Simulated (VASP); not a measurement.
Set up this calculation in VASP 6.6.1, as the native input.

```
Task                   : single point
Functional             : PBE
Potentials or basis    : VASP PAW PBE potentials, release 64 (Ti_sv)
Cutoff                 : 520 eV
k mesh                 : 13 × 13 × 13
Occupations            : fermi-dirac, width 0.05 eV
Spin                   : collinear spin
Starting moments       : [1.0] μB
Dipole correction      : no
Further INCAR settings : ALGO = Normal; EDIFF = 1e-07; NBANDS = 16
```

The structure of Ti lies in POSCAR:

```
Ti
1.0
    0.0000000000      2.0558825557      2.0558825557
    2.0558825557      0.0000000000      2.0558825557
    2.0558825557      2.0558825557      0.0000000000
Ti
1
Direct
    0.0000000000      0.0000000000      0.0000000000
```

This isn't the form of Ti at room conditions, which is hcp.

One way to write it, as run:

INCAR

```
SYSTEM = Ti
PREC = Accurate
ENCUT = 520
EDIFF = 1E-7
ISMEAR = -1
SIGMA = 0.05
LREAL = .False.
LASPH = .True.
NELM = 150
ALGO = Normal
ISIF = 2
LWAVE = .False.
LCHARG = .False.
ISPIN = 2
MAGMOM = 1
LORBIT = 11
LMAXMIX = 4
GGA = PE
NBANDS = 16
```

KPOINTS

```
Automatic mesh
0
Gamma
  13 13 13
  0 0 0
```

Potentials or basis: VASP PAW PBE potentials, release 64 (Ti_sv).

Command:

```sh
$ cat potpaw_PBE.64/Ti_sv/POTCAR > POTCAR
$ mpirun -np 1 vasp_std > vasp.out
```

It gave:

* Pressure: -0.3 GPa
* Band gap on the k mesh: zero (filled and empty bands overlap)
* Net moment: 0.00 μB per cell
* Valence electrons inside the program's atomic spheres: Ti 10.26

It took 59 s on 1 thread of Intel(R) Xeon(R) Platinum 8259CL CPU @ 2.50GHz (Skylake/Cascade Lake), with other jobs on the host, peak memory 0.17 GiB.
